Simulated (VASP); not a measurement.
Input of a VASP 6.6.1 run:

The input INCAR:

```
SYSTEM = CuTe
PREC = Accurate
ENCUT = 520
EDIFF = 1E-6
ISMEAR = -1
SIGMA = 0.08
LREAL = .FALSE.
LASPH = .TRUE.
NELM = 100
ALGO = Normal
ISIF = 2
LWAVE = .FALSE.
LCHARG = .TRUE.
LELF = .TRUE.
LVHAR = .TRUE.
NBANDS = 25
```

Contents of KPOINTS:

```
Automatic mesh
0
G
  6 5 3
  0 0 0
```

Contents of POSCAR:

```
CuTe
1.0
    3.1550000000      0.0000000000      0.0000000000
    0.0000000000      4.0920000000      0.0000000000
    0.0000000000      0.0000000000      6.9560000000
Cu Te
2 2
Direct
    0.0053927100      0.4938531281      0.4573918919
    0.5208491284      0.0142553763      0.5362321737
    0.0237556260     -0.0242067449      0.2400567855
    0.4631755943      0.5201688661      0.7631186026
```

Potentials or basis: VASP PAW LDA potentials, release 64 (Cu, Te).

Command:

```sh
$ cat potpaw_LDA.64/Cu/POTCAR potpaw_LDA.64/Te/POTCAR > POTCAR
$ mpirun -np 1 vasp_std > vasp.out
```

What does it give for the band gap on the k mesh?

Zero (bands 17 and 18 overlap by 4.02 eV).

What does it give for the pressure?

-0.3 GPa.

Predict the largest force.

0.700 eV/Å.

Forces in eV/Å, atoms in the order of the input:
```
Cu  -0.066 -0.181  0.138
Cu  -0.122 -0.055  0.238
Te  -0.171  0.404 -0.545
Te   0.359 -0.168  0.169
```

Caveat: spin-orbit coupling is left out, which moves the levels of the heavy elements.

The LDA single point behind this (4 atoms in its input) needed 2.5 min (wall time) on one MPI rank of AMD EPYC 7R13 (Zen 3). The host was shared with other jobs.
